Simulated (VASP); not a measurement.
# Ir (Fm-3m) in VASP: settings compared

Ir is run at these levels: B3LYP, r2SCAN; tasks: single point.

Program: VASP 6.6.1. These are calculated values, not measurements. Logs are shortened: lines on timing, memory, paths and dates and some standing lists are left out, and cuts for length are marked.

### 1 The cell of the first run

It takes space group Fm-3m (No. 225, cubic). The conventional cell has a = 3.870 Å, b = 3.870 Å, c = 3.870 Å, α = 90.00°, β = 90.00°, γ = 90.00°. Ir (site symmetry m-3m) has 12 Ir at 2.74 Å within 3.6 Å.

### 2 Single point, B3LYP

Contents of POSCAR:

```
Ir
1.0
    0.0000000000      1.9351952037      1.9351952037
    1.9351952037      0.0000000000      1.9351952037
    1.9351952037      1.9351952037      0.0000000000
Ir
1
Direct
    0.0000000000      0.0000000000      0.0000000000
```

Contents of INCAR.step1:

```
SYSTEM = Ir
PREC     = Accurate       ! precision mode
ENCUT    = 400            ! plane-wave cutoff, eV
EDIFF    = 1E-5           ! SCF threshold, eV
ISMEAR   = -1             ! smearing method
SIGMA    = 0.05           ! smearing width, eV
LREAL    = .FALSE.        ! projectors in reciprocal space
LASPH    = .TRUE.         ! aspherical terms in the spheres
NELM     = 120            ! most SCF steps
ALGO     = Normal         ! electronic algorithm
ISIF     = 2              ! what is computed and relaxed
LWAVE    = .TRUE.         ! write WAVECAR
LCHARG   = .FALSE.        ! write CHGCAR
GGA      = PE             ! functional
NBANDS   = 10             ! bands
GGA_COMPAT= .FALSE.
```

Contents of INCAR.step2:

```
SYSTEM = Ir
PREC     = Accurate       ! precision mode
ENCUT    = 400            ! plane-wave cutoff, eV
EDIFF    = 1E-6           ! SCF threshold, eV
ISMEAR   = -1             ! smearing method
SIGMA    = 0.05           ! smearing width, eV
LREAL    = .FALSE.        ! projectors in reciprocal space
LASPH    = .TRUE.         ! aspherical terms in the spheres
NELM     = 120            ! most SCF steps
ALGO     = Normal         ! electronic algorithm
ISIF     = 2              ! what is computed and relaxed
LWAVE    = .FALSE.        ! write WAVECAR
LCHARG   = .FALSE.        ! write CHGCAR
GGA      = B3             ! functional
LHFCALC  = .TRUE.         ! exact exchange
AEXX     = 0.2            ! exact-exchange fraction
AGGAX    = 0.72         
AGGAC    = 0.81         
ALDAC    = 0.19         
PRECFOCK = Normal       
ISTART   = 1            
NBANDS   = 10             ! bands
GGA_COMPAT= .FALSE.
```

Contents of KPOINTS:

```
regular mesh
0
G
  10 10 10
  0 0 0
```

Potentials or basis: VASP PAW PBE potentials, release 64 (Ir).

Command:

```sh
$ cat potpaw_PBE.64/Ir/POTCAR > POTCAR
$ cp INCAR.step1 INCAR
$ mpirun -np 1 vasp_std > vasp.out
$ cp INCAR.step2 INCAR
$ mpirun -np 1 vasp_std > vasp.out
```

OUTCAR:

```text
SYSTEM = Ir
   PREC = Accurate
   ENCUT = 400
   EDIFF = 1E-6
   ISMEAR = -1
   LREAL = .FALSE.
   LASPH = .TRUE.
   NELM = 120
   ISIF = 2
   GGA = B3
   LHFCALC = .TRUE.
   AEXX = 0.2
   PRECFOCK = Normal
   ISTART = 1

 ion  position               nearest neighbor table
   1  0.000  0.000  0.000-

  LATTYP: Found a face centered cubic cell.
 ALAT       =     3.8703904074

  Lattice vectors:

 A1 = (   0.0000000000,   1.9351952037,   1.9351952037)
 A2 = (   1.9351952037,   0.0000000000,   1.9351952037)
 A3 = (   1.9351952037,   1.9351952037,   0.0000000000)

Analysis of symmetry for initial positions (statically):
=====================================================================
 Subroutine PRICEL returns:
 Original cell was already a primitive cell.

 Routine SETGRP: Setting up the symmetry group for a
 face centered cubic supercell.

 Subroutine GETGRP returns: Found 48 space group operations
 (whereof 48 operations were pure point group operations)
 out of a pool of 48 trial point group operations.

The static configuration has the point symmetry O_h .

Analysis of symmetry for dynamics (positions and initial velocities):
=====================================================================
 Subroutine PRICEL returns:
 Original cell was already a primitive cell.

 Routine SETGRP: Setting up the symmetry group for a
 face centered cubic supercell.

 Subroutine GETGRP returns: Found 48 space group operations
 (whereof 48 operations were pure point group operations)
 out of a pool of 48 trial point group operations.

The dynamic configuration has the point symmetry O_h .

 Subroutine INISYM returns: Found 48 space group operations
 (whereof 48 operations are pure point group operations),
 and found     1 'primitive' translations

----------------------------------------------------------------------------------------

                                     Primitive cell

  volume of cell :      14.4945

  direct lattice vectors                    reciprocal lattice vectors
     0.000000000  1.935195204  1.935195204    -0.258371868  0.258371868  0.258371868
     1.935195204  0.000000000  1.935195204     0.258371868 -0.258371868  0.258371868
     1.935195204  1.935195204  0.000000000     0.258371868  0.258371868 -0.258371868

  length of vectors
     2.736779303  2.736779303  2.736779303     0.447513203  0.447513203  0.447513203

  position of ions in fractional coordinates (direct lattice)
     0.000000000  0.000000000  0.000000000

  ion indices of the primitive-cell ions
   primitive index   ion index
                 1           1

----------------------------------------------------------------------------------------

 KPOINTS: regular mesh

Automatic generation of k-mesh.
 Grid dimensions read from file:
 generate k-points for:   10   10   10

 Generating k-lattice:

  Cartesian coordinates                     Fractional coordinates (reciprocal lattice)
    -0.025837187  0.025837187  0.025837187     0.100000000  0.000000000  0.000000000
     0.025837187 -0.025837187  0.025837187     0.000000000  0.100000000  0.000000000
     0.025837187  0.025837187 -0.025837187     0.000000000  0.000000000  0.100000000

  Length of vectors
     0.044751320  0.044751320  0.044751320

  Shift w.r.t. Gamma in fractional coordinates (k-lattice)
     0.000000000  0.000000000  0.000000000

 Subroutine IBZKPT returns following result:
 ===========================================

 Found     47 irreducible k-points:

 Following reciprocal coordinates:
            Coordinates               Weight
  0.000000  0.000000  0.000000      1.000000
  0.100000  0.000000  0.000000      8.000000
  0.200000  0.000000  0.000000      8.000000
  0.300000  0.000000  0.000000      8.000000
  0.400000  0.000000  0.000000      8.000000
  0.500000  0.000000  0.000000      4.000000
[... 16 lines left out ...]
  0.300000  0.300000  0.000000      6.000000
  0.400000  0.300000  0.000000     24.000000
 [... further k-points ...]
   k-points           NKPTS =     47   k-points in BZ     NKDIM =   1000   number of bands    NBANDS=     10
   number of dos      NEDOS =    301   number of ions     NIONS =      1
   total plane-waves  NPLWV =   5832
   dimension x,y,z NGX =    18 NGY =   18 NGZ =   18
   dimension x,y,z NGXF=    36 NGYF=   36 NGZF=   36
   ions per type =               1
   NGX,Y,Z   is equivalent  to a cutoff of  10.93, 10.93, 10.93 a.u.
   NGXF,Y,Z  is equivalent  to a cutoff of  21.87, 21.87, 21.87 a.u.
 SYSTEM =  Ir
   PREC   = accura    normal or accurate (medium, high low for compatibility)
   ISTART =      1    job   : 0-new  1-cont  2-samecut
   ICHARG =      0    charge: 1-file 2-atom 10-const
   ISPIN  =      1    spin polarized calculation?
   LNONCOLLINEAR =      F non collinear calculations
   LSORBIT =      F    spin-orbit coupling
   LASPH  =      T    aspherical Exc in radial PAW
   ENCUT  =  400.0 eV  29.40 Ry    5.42 a.u.   4.46  4.46  4.46*2*pi/ulx,y,z
   NELM   =    120;   NELMIN=  2; NELMDL=  0     # of ELM steps
   EDIFF  = 0.1E-05   stopping-criterion for ELM
   LREAL  =      F    real-space projection
   EDIFFG = 0.1E-04   stopping-criterion for IOM
   NSW    =      0    number of steps for IOM
   IBRION =     -1    ionic relax: 0-MD 1-quasi-New 2-CG
   NFREE  =      0    steps in history (QN), initial steepest desc. (CG)
   ISIF   =      2    stress and relaxation
   ISYM   =      3    0-nonsym 1-usesym 2-fastsym
   POTIM  = 0.5000    time-step for ionic-motion
   TEBEG  =    0.0;   TEEND  =   0.0 temperature during run
   PSTRESS=    0.0 pullay stress
   NELECT =       9.0000    total number of electrons
   NUPDOWN=      -1.0000    fix difference up-down
   EMIN   =  10.00;   EMAX   =-10.00  energy-range for DOS
   EFERMI =   0.00;   METHOD = LEGACY
   ISMEAR =    -1;   SIGMA  =   0.05  broadening in eV -4-tet -1-fermi 0-gaus
   EFERMI_NEDOS =   21; number of points for ismear=-14 and -15
   IALGO  =     38    algorithm
   IMIX   =      1    mixing-type and parameters
     AMIX     =   0.40;   BMIX     =  1.00
     AMIX_MAG =   1.60;   BMIX_MAG =  1.00
  volume/ion in A,a.u.               =      14.49        97.81
  Fermi-wavevector in a.u.,A,eV,Ry     =   1.396650  2.639286 26.539945  1.950631
  Thomas-Fermi vector in A             =   2.519983
   LORBIT       =      0    0 simple, 1 ext, 2 COOP (PROOUT), +10 PAW based schemes
   GGA     = B3    functional components
   LHFCALC =     T    Hartree Fock is set to
   PRECFOCK=normal    Normal, Fast or Accurate (Low or Medium for compatibility)
   ENCUT4O =  -1.0   cutoff for four orbital integrals eV
   NKREDX  =     1    reduce k-point grid by
   NKREDY  =     1    reduce k-point grid by
   NKREDZ  =     1    reduce k-point grid by
   AEXX    =    0.2000 exact exchange contribution
   HFSCREEN=    0.0000 screening length (either q_TF or 0.3 A-1)
   HFSCREENC=   0.0000 screening length for correlation (either q_TF or 0.3 A-1)
   ENCUTFOCK=  -1.0 apply spherical cutoff to Coloumb kernel
   IVDW    =     0    specifies the selected vdW correction
   LEPSILON=     F    determine dielectric tensor
   LRPA    =     F    only Hartree local field effects (RPA)
 non-spin polarized calculation
  energy-cutoff  :      400.00
  volume of cell :       14.49
 maximum number of plane-waves:       274
 NGX is ok and might be reduce to    18

 number of electron       8.9999998 magnetization

 Free energy of the ion-electron system (eV)
  ---------------------------------------------------
  ext. energy  EPLUGINS =         0.00000000
  ---------------------------------------------------
  free energy    TOTEN  =        -9.30068821 eV

  energy without entropy =       -9.29926413  energy(sigma->0) =       -9.29997617

 E-fermi :   9.9378     XC(G=0): -10.9587

 val. band max:        9.8809102393   @ k =   0.5000   0.4000   0.0000
 cond. band min:      10.4308275056   @ k =  -0.3000   0.3000   0.1000
 fundamental gap:      0.5499172664
 Fermi energy:         9.9378222168

 k-point     1 :       0.0000    0.0000    0.0000
  band No.  band energies     occupation
      1      -1.8241      2.00000
      2       5.4745      2.00000
      3       5.4745      2.00000
      4       5.4746      2.00000
      5       7.9852      2.00000
      6       7.9852      2.00000
      7      25.9315      0.00000
      8      31.4981      0.00000
      9      31.4981      0.00000
     10      31.4981      0.00000

 k-point     2 :       0.1000    0.0000    0.0000
  band No.  band energies     occupation
      1      -1.3571      2.00000
      2       5.2656      2.00000
      3       5.6747      2.00000
      4       5.6747      2.00000
      5       7.8977      2.00000
      6       7.8977      2.00000
      7      26.6666      0.00000
      8      29.6267      0.00000
      9      32.2140      0.00000
     10      32.2140      0.00000

 k-point     3 :       0.2000    0.0000    0.0000
  band No.  band energies     occupation
      1      -0.1551      2.00000
      2       4.9823      2.00000
      3       5.9382      2.00000
      4       5.9382      2.00000
      5       8.0515      2.00000
      6       8.0515      2.00000
      7      26.7370      0.00000
      8      28.1742      0.00000
      9      34.1338      0.00000
     10      34.1338      0.00000

 k-point     4 :       0.3000    0.0000    0.0000
  band No.  band energies     occupation
      1       0.9537      2.00000
      2       5.6518      2.00000
      3       5.7261      2.00000
      4       5.7261      2.00000
      5       9.1014      2.00000
      6       9.1014      2.00000
      7      23.7199      0.00000
      8      27.6706      0.00000
      9      34.9905      0.00000
     10      34.9905      0.00000
[... 222 lines left out ...]
 k-point    22 :      -0.2000    0.2000    0.0000
  band No.  band energies     occupation
      1       2.0504      2.00000
      2       4.3245      2.00000
      3       5.3848      2.00000
      4       6.8010      2.00000
      5       7.4274      2.00000
      6      11.5770      0.00000
      7      24.8860      0.00000
      8      28.0700      0.00000
      9      30.3096      0.00000
     10      32.6259      0.00000

 k-point    23 :       0.3000    0.3000    0.0000
  band No.  band energies     occupation
      1       1.7517      2.00000
      2       2.9553      2.00000
      3       6.8520      2.00000
      4       8.7366      2.00000
      5       8.7366      2.00000
      6       9.5087      1.99963
      7      27.8060      0.00000
      8      27.8060      0.00000
      9      29.1469      0.00000
     10      31.9229      0.00000

 k-point    24 :       0.4000    0.3000    0.0000
  band No.  band energies     occupation
      1       1.9717      2.00000
      2       2.7346      2.00000
      3       7.0454      2.00000
      4       8.7495      2.00000
      5      10.9291      0.00000
      6      11.2746      0.00000
      7      24.1403      0.00000
      8      26.4494      0.00000
      9      27.3858      0.00000
     10      32.5427      0.00000

 [... further k-points ...]

------------------------ aborting loop because EDIFF is reached ----------------------------------------

  FORCE on cell =-STRESS in cart. coord.  units (eV):
  Direction    XX          YY          ZZ          XY          YZ          ZX
  --------------------------------------------------------------------------------------
  -------------------------------------------------------------------------------------
  Total        0.6958120      0.6958120      0.6958120     -0.0000000     -0.0000000      0.0000000
  in kB       76.9127196     76.9127196     76.9127196     -0.0000000     -0.0000000      0.0000000
  external PRESSURE =      76.9127196 kB  Pullay stress =       0.0000000 kB

 VOLUME and BASIS-vectors are now :
 -----------------------------------------------------------------------------
  energy-cutoff  :      400.00
  volume of cell :       14.49
      direct lattice vectors                 reciprocal lattice vectors
     0.000000000  1.935195204  1.935195204    -0.258371868  0.258371868  0.258371868
     1.935195204  0.000000000  1.935195204     0.258371868 -0.258371868  0.258371868
     1.935195204  1.935195204  0.000000000     0.258371868  0.258371868 -0.258371868

 POSITION                                       TOTAL-FORCE (eV/Angst)
 -----------------------------------------------------------------------------------
      0.00000      0.00000      0.00000         0.000000      0.000000      0.000000
 -----------------------------------------------------------------------------------
    total drift:                               -0.000000     -0.000000     -0.000000

  FREE ENERGIE OF THE ION-ELECTRON SYSTEM (eV)
  ---------------------------------------------------
  free  energy   TOTEN  =        -9.3006882071 eV

  energy  without entropy=       -9.2992641250  energy(sigma->0) =       -9.29997617
```

Run time: 1.8 h. Hardware: 1 thread of Intel Xeon 8259CL, shared host; peak memory 0.15 GiB.

Results:

| Quantity | Value |
| --- | --- |
| Free energy | -9.3007 eV |
| Pressure | 7.7 GPa |
| Band gap on the k mesh | zero (an odd number of electrons rules out a gap without spin polarisation) |

Caveat: the cell stands under pressure; the PAW data sets were made with another functional, which shifts forces and pressure a little; spin-orbit coupling is left out, which moves the levels of the heavy elements.

(Continued in part 2 of 2.)

The gap in the log of VASP goes by the Fermi energy; the results here count the filled bands.